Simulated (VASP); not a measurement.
V:

```
CELL_PARAMETERS angstrom
-1.51435 1.51435 1.51435
1.51435 -1.51435 1.51435
1.51435 1.51435 -1.51435
ATOMIC_POSITIONS crystal
V 0.00000 0.00000 0.00000
```

Base run:

- Program: VASP 6.6.1
- Functional: PBE
- Potentials or basis: VASP PAW PBE potentials, release 64 (V_sv)
- Cutoff: 500 eV
- k mesh: 16 × 16 × 16
- Occupations: gaussian, width 0.1 eV
- Spin: no spin polarisation

Its results: band gap on the k mesh zero (an odd number of electrons rules out a gap without spin polarisation); pressure -5.1 GPa.

The run is repeated on the same cell with these changes: k mesh from 16 × 16 × 16 to 6 × 6 × 6. What comes out?

Band gap on the k mesh zero (an odd number of electrons rules out a gap without spin polarisation); pressure -3.4 GPa.

Caveats: some runs use coarse meshes; the cell stands under tension (at least some runs).

Of two timed runs behind this (PBE single point), the shorter took 4.9 s of wall time and the longer 15 s, on one MPI rank of Intel Xeon (Emerald Rapids) or Intel Xeon 8481C. Launch command: `mpirun -np 1 vasp_std > vasp.out`. The hosts were shared with other jobs.
